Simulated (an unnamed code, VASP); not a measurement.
CuO in VASP and in the unnamed code

INCAR

```
SYSTEM = CuO
  PREC = Accurate
  ENCUT = 520
  EDIFF = 1E-6
  ISMEAR = 0
  SIGMA = 0.2
  LREAL = .FALSE.
  LASPH = .TRUE.
  NELM = 100
  ALGO = Normal
  ISIF = 2
  LWAVE = .FALSE.
  LCHARG = .FALSE.
  GGA = PS
  NBANDS = 25
```

KPOINTS

```
regular mesh
0
G
  8 8 4
  0 0 0
```

File POSCAR:

```
CuO
1.0
    2.3446500000     -1.7134000000      0.0000000000
    2.3446500000      1.7134000000      0.0000000000
   -0.8605500000      0.0000000000      5.0594400000
Cu O
2 2
Direct
    0.0032000000      0.4968000000      0.0000000000
    0.4968000000      0.0032000000      0.5000000000
    0.5714000000      0.4056000000      0.2537000000
    0.4056000000      0.5714000000      0.7537000000
```

Input for the unnamed code:

```yaml
crystal:
  lattice:
    - [2.34465, -1.7134, 0.0]
    - [2.34465, 1.7134, 0.0]
    - [-0.86055, 0.0, 5.05944]
  atoms:
    - { symbol: Cu, position: [0.0032, 0.4968, 0.0] }
    - { symbol: Cu, position: [0.4968, 0.0032, 0.5] }
    - { symbol: O, position: [0.5714, 0.4056, 0.2537] }
    - { symbol: O, position: [0.4056, 0.5714, 0.7537] }
basis:
  ecutwfc: 420
kpoints:
  mp_grid: { grid: [8, 8, 4] }
hamiltonian:
  xc: pbesol
scf:
  occupations: { method: gaussian, width: 0.2 }
output:
  forces: true
  stress: true
  eigenvalues: true
```

Alike in both runs: task single point; functional PBEsol; k mesh 8 × 8 × 4; occupations gaussian, width 0.2 eV; no spin polarisation.

|  | VASP | unnamed code |
| --- | --- | --- |
| version | VASP 6.6.1 | unnamed code |
| potentials or method | VASP PAW PBE potentials, release 64 (Cu, O) | scalar-relativistic, plane waves, PAW |
| plane-wave cutoff (eV) | 520 | 420 |
| valence electrons in the cell | 34 | 50 |

```tsv
	VASP	unnamed code	unnamed code less VASP
gap on the k mesh at the Fermi level (eV)	none	none	-
pressure (GPa)	-2.0	-2.7	-0.69
traceless stress, the component that is largest in VASP (GPa)	1.84	2.22	+0.372
rms of the force components (eV/Å)	0.434	0.427	-0.0071
```

VASP's potentials were made for PBE, not for PBEsol. Atom by atom the forces differ by 0.022 eV/Å (rms over components). A gap of «none» marks a metal or a gap that the smearing closes. VASP's potentials hold 34 valence electrons a cell and the unnamed code's 50, so a difference there can come from the potentials and not from the codes.

Cost of the runs:

|  | VASP | unnamed code |
| --- | --- | --- |
| wall time | not given | 7.6 s |
| run on | 1 core | 1 thread |
| processor | Intel Xeon 8259CL | Intel Xeon at 2.7 GHz |
| launch command | `mpirun -np 1 vasp_std > vasp.out` | `dft run input.yaml --threads 1 --pin off --max-ram 2560MiB --backend cpu --events-out ev --progress --plain --runs-dir out` |

Each run was timed once on a host shared with other jobs, which can slow it. A run may also have computed things that aren't shown. The unnamed code was a development build. These times show the scale of the cost.
